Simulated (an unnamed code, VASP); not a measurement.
**ZnSe: VASP beside the unnamed code**

```
CELL_PARAMETERS angstrom
4.10770 0.00000 0.00000
0.00000 4.10770 0.00000
0.00000 0.00000 6.07035
ATOMIC_POSITIONS crystal
Se 0.50000 0.00000 0.75372
Se 0.00000 0.50000 0.24628
Zn 0.50000 0.50000 0.00000
Zn 0.00000 0.00000 0.00000
```

Alike in both runs: task single point; functional PBE-based screened hybrid with a share of 0.1 of exact exchange and HFSCREEN = 0.2; k mesh 4 × 4 × 3; occupations fermi-dirac, width 0.05 eV; no spin polarisation.

|  | VASP | unnamed code |
| --- | --- | --- |
| version | VASP 6.6.1 | unnamed code |
| potentials or method | VASP PAW PBE potentials, release 64 (Se, Zn) | unnamed-code PAW |
| plane-wave cutoff (eV) | 520 | 420 |
| valence electrons in the cell | 36 | 56 |

The unnamed code gave:

* gap on the k mesh at the Fermi level (eV): 2.35
* least direct gap on the mesh (eV): 2.35
* pressure (GPa): -0.5
* traceless stress, the component that is largest in VASP (GPa): -0.36
* rms of the force components (eV/Å): 0.089

Problem. What did VASP give for the same quantities?

Solution. gap on the k mesh at the Fermi level (eV): 2.35; least direct gap on the mesh (eV): 2.35; pressure (GPa): -0.4; traceless stress, the component that is largest in VASP (GPa): -0.35; rms of the force components (eV/Å): 0.078.

VASP's potentials were made for PBE, not for PBE-based screened hybrid. Atom by atom the forces differ by 0.012 eV/Å (rms over components). The functional is the same, so the differences come from potentials, cutoffs and numerics. VASP's potentials hold 36 valence electrons a cell and the unnamed code's 56, so a difference there can come from the potentials and not from the codes.

Noted on the unnamed code's run: odd divisions of the mesh miss points on the zone boundary, where band edges often lie, so the gap on the mesh can be too wide.

How long it took:

|  | VASP | unnamed code |
| --- | --- | --- |
| wall time | not given | 31 s |
| run on | 1 core | 2 threads |
| processor | AMD EPYC 7R13 (Zen 3) | AMD EPYC 7R13 (Zen 3) |
| launch command | `mpirun -np 1 vasp_std > vasp.out` | `dft run input.yaml --threads 2 --pin off --max-ram 5632MiB --backend cpu --events-out ev --progress --plain --runs-dir out` |

Each run was timed once on a host shared with other jobs, which can slow it. A time includes anything else that the run computed. The unnamed code was a development build. These times show the scale of the cost.
